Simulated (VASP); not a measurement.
# BN in VASP: single point with LDA

Aim: the single point of BN with LDA.

Program: VASP 6.6.1. These are calculated values, not measurements. Logs are shortened: lines on timing, memory, paths and dates and some standing lists are left out, and cuts for length are marked.

### Step 1. The cell of the first run

The cell holds a slab with vacuum, 2 atoms: a = 2.630 Å, b = 2.630 Å, c = 28.000 Å, α = 90.00°, β = 90.00°, γ = 120.00°.

### Step 2. Single point, LDA

INCAR reads:

```
SYSTEM = BN
  PREC = Accurate
  ENCUT = 520
  EDIFF = 1E-6
  ISMEAR = 0
  SIGMA = 0.1
  LREAL = .False.
  LASPH = .True.
  NELM = 120
  ALGO = Normal
  ISIF = 2
  LWAVE = .False.
  LCHARG = .False.
  LDIPOL = .True.
  IDIPOL = 3
  DIPOL = 0.5 0.5 0.500
  NBANDS = 11
  GGA_COMPAT = .False.
  NELMDL = -8
```

KPOINTS reads:

```
regular mesh
0
Gamma
  9 9 1
  0 0 0
```

POSCAR reads:

```
BN
1.0
    2.6304372260      0.0000000000      0.0000000000
   -1.3152186130      2.2780254608      0.0000000000
    0.0000000000      0.0000000000     28.0000000000
B N
1 1
Direct
    0.3333333333      0.6666666667      0.5055357143
    0.6666666667      0.3333333333      0.4944642857
```

Potentials or basis: VASP PAW LDA potentials, release 64 (B, N).

Started as:

```sh
$ cat potpaw_LDA.64/B/POTCAR potpaw_LDA.64/N/POTCAR > POTCAR
$ mpirun -np 1 vasp_std > vasp.out
```

OUTCAR:

```text
SYSTEM = BN
   PREC = Accurate
   ENCUT = 520
   EDIFF = 1E-6
   ISMEAR = 0
   LREAL = .False.
   LASPH = .True.
   NELM = 120
   ISIF = 2
   NELMDL = -8

 ion  position               nearest neighbor table
   1  0.333  0.667  0.506-   2 1.55   2 1.55   2 1.55
   2  0.667  0.333  0.494-   1 1.55   1 1.55   1 1.55

  LATTYP: Found a hexagonal cell.
 ALAT       =     2.6304372260
 C/A-ratio  =    10.6446182115

  Lattice vectors:

 A1 = (   2.6304372260,   0.0000000000,   0.0000000000)
 A2 = (  -1.3152186130,   2.2780254608,   0.0000000000)
 A3 = (   0.0000000000,   0.0000000000,  28.0000000000)

Analysis of symmetry for initial positions (statically):
=====================================================================
 Subroutine PRICEL returns:
 Original cell was already a primitive cell.

 Routine SETGRP: Setting up the symmetry group for a
 hexagonal supercell.

 Subroutine GETGRP returns: Found  6 space group operations
 (whereof  6 operations were pure point group operations)
 out of a pool of 24 trial point group operations.

The static configuration has the point symmetry C_3v.

Analysis of symmetry for dynamics (positions and initial velocities):
=====================================================================
 Subroutine PRICEL returns:
 Original cell was already a primitive cell.

 Routine SETGRP: Setting up the symmetry group for a
 hexagonal supercell.

 Subroutine GETGRP returns: Found  6 space group operations
 (whereof  6 operations were pure point group operations)
 out of a pool of 24 trial point group operations.

The dynamic configuration has the point symmetry C_3v.

 Subroutine INISYM returns: Found  6 space group operations
 (whereof  6 operations are pure point group operations),
 and found     1 'primitive' translations

----------------------------------------------------------------------------------------

                                     Primitive cell

  volume of cell :     167.7817

  direct lattice vectors                    reciprocal lattice vectors
     2.630437226  0.000000000  0.000000000     0.380164936  0.219488328  0.000000000
    -1.315218613  2.278025461  0.000000000     0.000000000  0.438976656  0.000000000
     0.000000000  0.000000000 28.000000000     0.000000000  0.000000000  0.035714286

  length of vectors
     2.630437226  2.630437226 28.000000000     0.438976656  0.438976656  0.035714286

  position of ions in fractional coordinates (direct lattice)
     0.333333333  0.666666667  0.505535714
     0.666666667  0.333333333  0.494464286
[... 80 lines left out ...]
   EFERMI_NEDOS =   21; number of points for ismear=-14 and -15
   IALGO  =     38    algorithm
   IMIX   =      4    mixing-type and parameters
     AMIX     =   0.40;   BMIX     =  1.00
     AMIX_MAG =   1.60;   BMIX_MAG =  1.00
  volume/ion in A,a.u.               =      83.89       566.12
  Fermi-wavevector in a.u.,A,eV,Ry     =   0.593640  1.121817  4.794811  0.352409
  Thomas-Fermi vector in A             =   1.642917
   LORBIT       =      0    0 simple, 1 ext, 2 COOP (PROOUT), +10 PAW based schemes
   GGA     = CA    functional components
   LHFCALC =     F    Hartree Fock is set to
   AEXX    =    0.0000 exact exchange contribution
   IVDW    =     0    specifies the selected vdW correction
   LEPSILON=     F    determine dielectric tensor
   LRPA    =     F    only Hartree local field effects (RPA)
 non-spin polarized calculation
 Gauss-broadening in eV      SIGMA  =   0.10
  energy-cutoff  :      520.00
  volume of cell :      167.78
 maximum number of plane-waves:      4599
 NGX is ok and might be reduce to    20
   NGX =  9   NGY =  9   NGZ =105

 dipolmoment           0.000000      0.000000      0.000000 electrons x Angstroem

 number of electron       7.9999999 magnetization

 dipolmoment           0.000000      0.000000     -0.067501 electrons x Angstroem

 Free energy of the ion-electron system (eV)
  ---------------------------------------------------
  ext. energy  EPLUGINS =         0.00000000
  ---------------------------------------------------
  free energy    TOTEN  =       -18.16102567 eV

  energy without entropy =      -18.16102567  energy(sigma->0) =      -18.16102567

 E-fermi :  -5.0416     XC(G=0):  -1.5762

 val. band max:       -5.4662186571   @ k =   0.3333   0.3333   0.0000
 cond. band min:      -1.7207235550   @ k =   0.3333   0.3333   0.0000
 fundamental gap:      3.7454951022
 Fermi energy:        -5.0416380448

 k-point     1 :       0.0000    0.0000    0.0000
  band No.  band energies     occupation
      1     -21.8028      2.00000
      2      -9.9198      2.00000
      3      -6.3193      2.00000
      4      -6.3193      2.00000
      5      -1.7070      0.00000
      6       0.0220      0.00000
      7       0.5576      0.00000
      8       1.3547      0.00000
      9       1.7907      0.00000
     10       2.3621      0.00000
     11       2.5701      0.00000
[... 141 lines left out ...]
 k-point    12 :       0.3333    0.3333    0.0000
  band No.  band energies     occupation
      1     -18.5556      2.00000
      2     -12.0621      2.00000
      3     -12.0136      2.00000
      4      -5.4662      2.00000
      5      -1.7207      0.00000
      6       4.8661      0.00000
      7       7.4505      0.00000
      8       7.7992      0.00000
      9       8.9827      0.00000
     10       9.4175      0.00000
     11       9.6373      0.00000

------------------------ aborting loop because EDIFF is reached ----------------------------------------

 vacuum level on the upper side and lower side of the slab       (xc-potential included)        -1.008         0.991

  FORCE on cell =-STRESS in cart. coord.  units (eV):
  Direction    XX          YY          ZZ          XY          YZ          ZX
  --------------------------------------------------------------------------------------
  -------------------------------------------------------------------------------------
  Total       -5.7590566     -5.7590566     -1.4596271      0.0000000      0.0000000      0.0000000
  in kB      -54.9942625    -54.9942625    -13.9382405      0.0000000      0.0000000      0.0000000
  external PRESSURE =     -41.3089218 kB  Pullay stress =       0.0000000 kB

 VOLUME and BASIS-vectors are now :
 -----------------------------------------------------------------------------
  energy-cutoff  :      520.00
  volume of cell :      167.78
      direct lattice vectors                 reciprocal lattice vectors
     2.630437226  0.000000000  0.000000000     0.380164936  0.219488328  0.000000000
    -1.315218613  2.278025461  0.000000000     0.000000000  0.438976656  0.000000000
     0.000000000  0.000000000 28.000000000     0.000000000  0.000000000  0.035714286

 POSITION                                       TOTAL-FORCE (eV/Angst)
 -----------------------------------------------------------------------------------
     -0.00000      1.51868     14.15500         0.000000      0.000000     -4.661140
      1.31522      0.75934     13.84500        -0.000000     -0.000000      4.661140
 -----------------------------------------------------------------------------------
    total drift:                               -0.000000      0.000000      0.000204

  FREE ENERGIE OF THE ION-ELECTRON SYSTEM (eV)
  ---------------------------------------------------
  free  energy   TOTEN  =       -18.1610256690 eV

  energy  without entropy=      -18.1610256690  energy(sigma->0) =      -18.16102567

 vacuum level on the upper side and lower side of the slab        -0.087         1.951
```

stdout:

```text
POSCAR found type information on POSCAR B N
 POSCAR found :  2 types and       2 ions
 scaLAPACK will be used
 LDA part: xc-table for (Slater(with rela. corr.)+CA(PZ))
 , standard interpolation
 POSCAR, INCAR and KPOINTS ok, starting setup
 FFT: planning ... GRIDC
 FFT: planning ... GRID_SOFT
 FFT: planning ... GRID
 WAVECAR not read
 entering main loop
```

It took 21 s on 1 thread of AMD EPYC 9R45 (Zen 5), shared host; peak memory 0.18 GiB.

What came out:

```
Free energy            : -18.1610 eV
Largest force          : 4.661 eV/Å
Band gap on the k mesh : 3.75 eV, direct
```

Forces in eV/Å, atoms in the order of the input:
```
B    0.000  0.000 -4.661
N    0.000  0.000  4.661
```
